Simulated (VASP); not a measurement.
# AcAg2Ge2 (I4/mmm) in VASP: further runs

The runs below take AcAg2Ge2 through single point, relaxation of shape and atoms at fixed volume, with PBEsol.

All numbers are computed with VASP 6.6.1; they aren't measurements. Logs are shortened: lines on timing, memory, paths and dates and some standing lists are left out, and cuts for length are marked.

## 1. The cell of the first run

Symmetry: I4/mmm, No. 139, tetragonal system. Conventional cell: a = 4.704 Å, b = 4.704 Å, c = 12.319 Å, α = 90.00°, β = 90.00°, γ = 90.00°. Ac (site symmetry 4/mmm) has 10 Ge at 3.67 to 4.61 Å and 8 Ag at 3.88 Å and 4 Ac at 4.70 Å within 4.8 Å. Ag (site symmetry -4m2) has 4 Ge at 2.80 Å and 4 Ag at 3.33 Å within 3.7 Å. Ge (site symmetry 4mm) has 4 Ag at 2.80 Å and 1 Ge at 3.10 Å and 4 Ac at 3.67 Å within 3.7 Å.

## 2. Single point, PBEsol

INCAR

```
SYSTEM = AcAg2Ge2
PREC = Accurate
ENCUT = 520
EDIFF = 1E-6
ISMEAR = 0
SIGMA = 0.05
LREAL = .False.
LASPH = .True.
NELM = 100
ALGO = Normal
ISIF = 2
LWAVE = .False.
LCHARG = .False.
GGA = PS
NBANDS = 38
```

KPOINTS

```
regular mesh
0
Gamma
  6 6 6
  0 0 0
```

POSCAR

```
AcAg2Ge2
1.0
   -2.3519857021      2.3519857021      6.1594081013
    2.3519857021     -2.3519857021      6.1594081013
    2.3519857021      2.3519857021     -6.1594081013
Ac Ag Ge
1 2 2
Direct
    0.0000000000      0.0000000000      0.0000000000
    0.7500000000      0.2500000000      0.5000000000
    0.2500000000      0.7500000000      0.5000000000
    0.3740000000      0.3740000000      0.0000000000
    0.6260000000      0.6260000000      0.0000000000
```

Potentials or basis: VASP PAW PBE potentials, release 64 (Ac, Ag, Ge_d).

On the command line:

```bash
$ cat potpaw_PBE.64/Ac/POTCAR potpaw_PBE.64/Ag/POTCAR potpaw_PBE.64/Ge_d/POTCAR > POTCAR
$ mpirun -np 1 vasp_std > vasp.out
```

OUTCAR:

```text
SYSTEM = AcAg2Ge2
   PREC = Accurate
   ENCUT = 520
   EDIFF = 1E-6
   ISMEAR = 0
   LREAL = .False.
   LASPH = .True.
   NELM = 100
   ISIF = 2
   GGA = PS

 ion  position               nearest neighbor table
   1  0.000  0.000  0.000-
   2  0.750  0.250  0.500-   4 2.80   5 2.80   4 2.80   5 2.80   3 3.33   3 3.33   3 3.33   3 3.33

   3  0.250  0.750  0.500-   4 2.80   5 2.80   4 2.80   5 2.80   2 3.33   2 3.33   2 3.33   2 3.33

   4  0.374  0.374  0.000-   2 2.80   3 2.80   3 2.80   2 2.80
   5  0.626  0.626  0.000-   3 2.80   2 2.80   2 2.80   3 2.80

  LATTYP: Found a body centered tetragonal cell.
 ALAT       =     4.7039714042
 C/A-ratio  =     2.6188118813

  Lattice vectors:

 A1 = (  -2.3519857021,   2.3519857021,   6.1594081013)
 A2 = (   2.3519857021,  -2.3519857021,   6.1594081013)
 A3 = (   2.3519857021,   2.3519857021,  -6.1594081013)

Analysis of symmetry for initial positions (statically):
=====================================================================
 Subroutine PRICEL returns:
 Original cell was already a primitive cell.

 Routine SETGRP: Setting up the symmetry group for a
 body centered tetragonal supercell.

 Subroutine GETGRP returns: Found 16 space group operations
 (whereof 16 operations were pure point group operations)
 out of a pool of 16 trial point group operations.

The static configuration has the point symmetry D_4h.

Analysis of symmetry for dynamics (positions and initial velocities):
=====================================================================
 Subroutine PRICEL returns:
 Original cell was already a primitive cell.

 Routine SETGRP: Setting up the symmetry group for a
 body centered tetragonal supercell.

 Subroutine GETGRP returns: Found 16 space group operations
 (whereof 16 operations were pure point group operations)
 out of a pool of 16 trial point group operations.

The dynamic configuration has the point symmetry D_4h.

 Subroutine INISYM returns: Found 16 space group operations
 (whereof 16 operations are pure point group operations),
 and found     1 'primitive' translations

----------------------------------------------------------------------------------------

                                     Primitive cell

  volume of cell :     136.2914

  direct lattice vectors                    reciprocal lattice vectors
    -2.351985702  2.351985702  6.159408101     0.000000000  0.212586326  0.081176631
     2.351985702 -2.351985702  6.159408101     0.212586326  0.000000000  0.081176631
     2.351985702  2.351985702 -6.159408101     0.212586326  0.212586326  0.000000000

  length of vectors
     7.000141545  7.000141545  7.000141545     0.227557886  0.227557886  0.300642466

  position of ions in fractional coordinates (direct lattice)
     0.000000000  0.000000000  0.000000000
     0.750000000  0.250000000  0.500000000
     0.250000000  0.750000000  0.500000000
     0.374000000  0.374000000  0.000000000
     0.626000000  0.626000000  0.000000000

  ion indices of the primitive-cell ions
   primitive index   ion index
                 1           1
                 2           2
                 3           3
                 4           4
                 5           5

----------------------------------------------------------------------------------------

 KPOINTS: regular mesh

Automatic generation of k-mesh.
 Grid dimensions read from file:
 generate k-points for:    6    6    6

 Generating k-lattice:

  Cartesian coordinates                     Fractional coordinates (reciprocal lattice)
     0.000000000  0.035431054  0.013529439     0.166666667  0.000000000  0.000000000
     0.035431054  0.000000000  0.013529439     0.000000000  0.166666667  0.000000000
     0.035431054  0.035431054  0.000000000     0.000000000  0.000000000  0.166666667

  Length of vectors
     0.037926314  0.037926314  0.050107078

  Shift w.r.t. Gamma in fractional coordinates (k-lattice)
     0.000000000  0.000000000  0.000000000

 Subroutine IBZKPT returns following result:
 ===========================================

 Found     30 irreducible k-points:

 Following reciprocal coordinates:
            Coordinates               Weight
  0.000000  0.000000  0.000000      1.000000
  0.166667  0.000000 -0.000000      8.000000
  0.333333 -0.000000  0.000000      8.000000
  0.500000  0.000000  0.000000      4.000000
  0.166667  0.166667  0.000000      8.000000
  0.333333  0.166667  0.000000     16.000000
[... 16 lines left out ...]
 -0.333333 -0.333333  0.166667      8.000000
 -0.166667 -0.333333  0.166667      8.000000
 [... further k-points ...]
   k-points           NKPTS =     30   k-points in BZ     NKDIM =     30   number of bands    NBANDS=     38
   number of dos      NEDOS =    301   number of ions     NIONS =      5
   total plane-waves  NPLWV = 157464
   dimension x,y,z NGX =    54 NGY =   54 NGZ =   54
   dimension x,y,z NGXF=   108 NGYF=  108 NGZF=  108
   ions per type =               1   2   2
   NGX,Y,Z   is equivalent  to a cutoff of  12.82, 12.82, 12.82 a.u.
   NGXF,Y,Z  is equivalent  to a cutoff of  25.65, 25.65, 25.65 a.u.
 SYSTEM =  AcAg2Ge2
   PREC   = accura    normal or accurate (medium, high low for compatibility)
   ISTART =      0    job   : 0-new  1-cont  2-samecut
   ICHARG =      2    charge: 1-file 2-atom 10-const
   ISPIN  =      1    spin polarized calculation?
   LNONCOLLINEAR =      F non collinear calculations
   LSORBIT =      F    spin-orbit coupling
   LASPH  =      T    aspherical Exc in radial PAW
   ENCUT  =  520.0 eV  38.22 Ry    6.18 a.u.  13.02 13.02 13.02*2*pi/ulx,y,z
   NELM   =    100;   NELMIN=  2; NELMDL= -5     # of ELM steps
   EDIFF  = 0.1E-05   stopping-criterion for ELM
   LREAL  =      F    real-space projection
   EDIFFG = 0.1E-04   stopping-criterion for IOM
   NSW    =      0    number of steps for IOM
   IBRION =     -1    ionic relax: 0-MD 1-quasi-New 2-CG
   NFREE  =      0    steps in history (QN), initial steepest desc. (CG)
   ISIF   =      2    stress and relaxation
   ISYM   =      2    0-nonsym 1-usesym 2-fastsym
   POTIM  = 0.5000    time-step for ionic-motion
   TEBEG  =    0.0;   TEEND  =   0.0 temperature during run
   PSTRESS=    0.0 pullay stress
   NELECT =      61.0000    total number of electrons
   NUPDOWN=      -1.0000    fix difference up-down
   EMIN   =  10.00;   EMAX   =-10.00  energy-range for DOS
[... 5 lines left out ...]
     AMIX     =   0.40;   BMIX     =  1.00
     AMIX_MAG =   1.60;   BMIX_MAG =  1.00
  volume/ion in A,a.u.               =      27.26       183.95
  Fermi-wavevector in a.u.,A,eV,Ry     =   1.252262  2.366433 21.336127  1.568161
  Thomas-Fermi vector in A             =   2.386171
   LORBIT       =      0    0 simple, 1 ext, 2 COOP (PROOUT), +10 PAW based schemes
   GGA     = PS    functional components
   LHFCALC =     F    Hartree Fock is set to
   AEXX    =    0.0000 exact exchange contribution
   IVDW    =     0    specifies the selected vdW correction
   LEPSILON=     F    determine dielectric tensor
   LRPA    =     F    only Hartree local field effects (RPA)
 non-spin polarized calculation
 Gauss-broadening in eV      SIGMA  =   0.05
  energy-cutoff  :      520.00
  volume of cell :      136.29
 maximum number of plane-waves:      3734
 NGX is ok and might be reduce to    54
   NGX = 27   NGY = 27   NGZ = 27

 number of electron      60.9999995 magnetization

 Free energy of the ion-electron system (eV)
  ---------------------------------------------------
  ext. energy  EPLUGINS =         0.00000000
  ---------------------------------------------------
  free energy    TOTEN  =       -21.94004635 eV

  energy without entropy =      -21.93465789  energy(sigma->0) =      -21.93735212

 E-fermi :   5.2491     XC(G=0): -10.1945

 val. band max:        5.2454772885   @ k =  -0.1667   0.5000   0.1667
 cond. band min:       5.2823843808   @ k =   0.3333   0.1667   0.0000
 fundamental gap:      0.0369070923
 Fermi energy:         5.2491335850

 k-point     1 :       0.0000    0.0000    0.0000
  band No.  band energies     occupation
      1     -30.7174      2.00000
      2     -18.9783      2.00000
      3     -18.9576      2.00000
      4     -18.9576      2.00000
      5     -18.9475      2.00000
      6     -18.9475      2.00000
[... 30 lines left out ...]
     37       8.7606      0.00000
     38       9.2443      0.00000

 k-point     2 :       0.1667    0.0000   -0.0000
  band No.  band energies     occupation
      1     -30.7167      2.00000
      2     -18.9782      2.00000
      3     -18.9577      2.00000
      4     -18.9576      2.00000
      5     -18.9476      2.00000
      6     -18.9474      2.00000
[... 30 lines left out ...]
     37       8.7723      0.00000
     38       9.0037      0.00000

 k-point     3 :       0.3333   -0.0000    0.0000
  band No.  band energies     occupation
      1     -30.7151      2.00000
      2     -18.9782      2.00000
      3     -18.9581      2.00000
      4     -18.9578      2.00000
      5     -18.9476      2.00000
      6     -18.9473      2.00000
[... 30 lines left out ...]
     37       8.8537      0.00000
     38       9.4281      0.00000

 k-point     4 :       0.5000    0.0000    0.0000
  band No.  band energies     occupation
      1     -30.7143      2.00000
      2     -18.9782      2.00000
      3     -18.9582      2.00000
      4     -18.9578      2.00000
      5     -18.9476      2.00000
      6     -18.9472      2.00000
[... 30 lines left out ...]
     37       8.9447      0.00000
     38       9.4554      0.00000
[... 703 lines left out ...]
      4     -18.9579      2.00000
      5     -18.9475      2.00000
      6     -18.9471      2.00000
[... 30 lines left out ...]
     37       8.3270      0.00000
     38       8.6719      0.00000

 k-point    23 :      -0.3333   -0.3333    0.1667
  band No.  band energies     occupation
      1     -30.7159      2.00000
      2     -18.9783      2.00000
      3     -18.9583      2.00000
      4     -18.9580      2.00000
      5     -18.9473      2.00000
      6     -18.9471      2.00000
[... 30 lines left out ...]
     37       8.4357      0.00000
     38       8.9774      0.00000

 k-point    24 :      -0.1667   -0.3333    0.1667
  band No.  band energies     occupation
      1     -30.7166      2.00000
      2     -18.9783      2.00000
      3     -18.9580      2.00000
      4     -18.9579      2.00000
      5     -18.9473      2.00000
      6     -18.9472      2.00000
[... 30 lines left out ...]
     37       8.4559      0.00000
     38       8.5088      0.00000

 [... further k-points ...]

------------------------ aborting loop because EDIFF is reached ----------------------------------------

  FORCE on cell =-STRESS in cart. coord.  units (eV):
  Direction    XX          YY          ZZ          XY          YZ          ZX
  --------------------------------------------------------------------------------------
  -------------------------------------------------------------------------------------
  Total       -8.8638751     -8.8638751    -11.1893018      0.0000000     -0.0000000     -0.0000000
  in kB     -104.1995601   -104.1995601   -131.5361858      0.0000000     -0.0000000     -0.0000000
  external PRESSURE =    -113.3117687 kB  Pullay stress =       0.0000000 kB

 VOLUME and BASIS-vectors are now :
 -----------------------------------------------------------------------------
  energy-cutoff  :      520.00
  volume of cell :      136.29
      direct lattice vectors                 reciprocal lattice vectors
    -2.351985702  2.351985702  6.159408101     0.000000000  0.212586326  0.081176631
     2.351985702 -2.351985702  6.159408101     0.212586326  0.000000000  0.081176631
     2.351985702  2.351985702 -6.159408101     0.212586326  0.212586326  0.000000000

 POSITION                                       TOTAL-FORCE (eV/Angst)
 -----------------------------------------------------------------------------------
      0.00000      0.00000      0.00000         0.000000      0.000000      0.000000
      0.00000      2.35199      3.07970         0.000000      0.000000      0.000000
      2.35199      0.00000      3.07970         0.000000      0.000000      0.000000
      0.00000      0.00000      4.60724        -0.000000     -0.000000      0.329439
      0.00000      0.00000      7.71158        -0.000000     -0.000000     -0.329439
 -----------------------------------------------------------------------------------
    total drift:                               -0.000000      0.000000      0.000000

  FREE ENERGIE OF THE ION-ELECTRON SYSTEM (eV)
  ---------------------------------------------------
  free  energy   TOTEN  =       -21.9400463503 eV

  energy  without entropy=      -21.9346578866  energy(sigma->0) =      -21.93735212
```

Run time: 3.2 min. Hardware: 1 thread of Intel Xeon 6975P-C (Granite Rapids), shared host; peak memory 0.5 GiB.

Results:

```
Free energy            : -21.9400 eV
Pressure               : -11.3 GPa
Largest force          : 0.329 eV/Å
Band gap on the k mesh : zero (an odd number of electrons rules out a gap without spin polarisation)
```

Forces on the atoms (eV/Å):
```
Ac   0.000  0.000  0.000
Ag   0.000  0.000  0.000
Ag   0.000  0.000  0.000
Ge   0.000  0.000  0.329
Ge   0.000  0.000 -0.329
```

Stress tensor (GPa, compression positive):
```
-10.42   0.00   0.00
  0.00 -10.42   0.00
  0.00   0.00 -13.15
```

Caveat: the cell stands under tension; the PAW data sets were made with another functional, which shifts forces and pressure a little; spin-orbit coupling is left out, which moves the levels of the heavy elements.

(Continued in part 2 of 2.)

The gap in the log of VASP goes by the Fermi energy; the results here count the filled bands.